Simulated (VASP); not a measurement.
# B18N18O (a cell with a defect): single point with PBE

System: B18N18O (a cell with a defect).

```xyz
37
Lattice="7.4650 0.0000 0.0000 -3.7325 6.4649 0.0000 0.0000 0.0000 6.4955" Properties=species:S:1:pos:R:3 pbc="T T T"
B    -0.0314    1.4046    1.5228
B     1.2535    0.6417    5.0269
B    -1.2742    3.5591    1.5370
B     0.0075    2.8013    4.9344
B    -2.5185    5.7129    1.5133
B    -1.2323    4.9479    4.9298
B     2.4589    1.4045    1.5843
B     3.7286    0.6271    4.8834
B     1.2144    3.5600    1.4709
B     2.4781    2.7927    4.8829
B    -0.0287    5.7136    1.4776
B     1.2245    4.9351    4.6147
B     4.9479    1.4034    1.5195
B     6.2299    0.6986    5.0407
B     3.7026    3.5602    1.5052
B     4.9800    2.7935    4.9248
B     2.4565    5.7125    1.4429
B     3.7900    4.9235    5.0361
N     0.0095    1.3677    5.0748
N     1.2121    0.6841    1.5850
N    -1.2468    3.5083    4.9129
N    -0.0292    2.8414    1.5373
N    -2.4727    5.6667    5.0669
N    -1.2731    4.9956    1.5351
N     2.4879    1.3547    4.9263
N     3.7045    0.6843    1.5563
N     1.2385    3.4896    4.8176
N     2.4587    2.8424    1.5441
N    -0.0204    5.6704    4.8155
N     1.2111    4.9937    1.3430
N     4.9764    1.3554    4.9272
N     6.1921    0.6900    1.4341
N     3.7324    3.5099    4.9210
N     4.9455    2.8400    1.5588
N     2.5315    5.6902    4.9967
N     3.7077    4.9942    1.4077
O     2.0940    5.4358    3.5505
```

* Program: VASP 6.6.1
* Task: single point
* Functional: PBE
* Potentials or basis: VASP PAW PBE potentials, release 64 (B, N, O)
* Cutoff: 520 eV
* k mesh: 1 × 1 × 1
* Occupations: fermi-dirac, width 0.01 eV
* Spin: no spin polarisation
* Dipole correction: no
* Further INCAR settings: LREAL = Auto; ALGO = Normal; EDIFF = 1e-06; NBANDS = 99

- Pressure: 11.3 GPa
- Largest force: 0.244 eV/Å
- Band gap on the k mesh: 3.42 eV

Forces in eV/Å, atoms in the order of the input:
```
B    0.008 -0.005 -0.005
B    0.001  0.003  0.012
B    0.006 -0.006  0.011
B   -0.004  0.003  0.002
B    0.005 -0.008  0.005
B   -0.002  0.007 -0.001
B    0.005 -0.003  0.004
B    0.004  0.007 -0.003
B    0.008 -0.009 -0.007
B    0.006  0.006  0.002
B   -0.005  0.001 -0.009
B   -0.063 -0.030  0.040
B    0.007 -0.001  0.000
B   -0.003  0.007  0.011
B    0.006 -0.001  0.003
B   -0.009  0.005 -0.001
B    0.005  0.000 -0.017
B    0.003  0.008  0.037
N   -0.008  0.008  0.019
N    0.005 -0.006  0.007
N   -0.002  0.011 -0.001
N    0.008 -0.003  0.000
N   -0.006  0.011  0.015
N    0.007 -0.001  0.007
N   -0.007  0.007  0.006
N    0.009 -0.010 -0.002
N   -0.010  0.009 -0.002
N    0.004 -0.007 -0.002
N    0.005  0.003 -0.012
N    0.011 -0.001 -0.024
N   -0.004 -0.001 -0.007
N    0.006 -0.007 -0.010
N   -0.006  0.009  0.017
N    0.007 -0.003  0.009
N    0.070  0.021  0.134
N    0.004  0.000 -0.007
O   -0.071 -0.024 -0.232
```

Stress tensor (GPa, compression positive):
```
12.68 -0.10  0.01
-0.10 12.48 -0.07
 0.01 -0.07  8.69
```

Levels at points of the mesh, in eV from the valence-band top:
| k point | band 73 | band 74 | band 75 | band 76 | band 77 | band 78 |
| --- | --- | --- | --- | --- | --- | --- |
| (0.00, 0.00, 0.00) | -0.28 | -0.14 | 0.00 | 3.42 | 4.68 | 4.85 |

It took 2.6 min on 1 thread of Intel(R) Xeon(R) Processor (Emerald Rapids), with other jobs on the host, peak memory 0.36 GiB.

Caveat: the k points lie up to 0.97 Å⁻¹ apart.
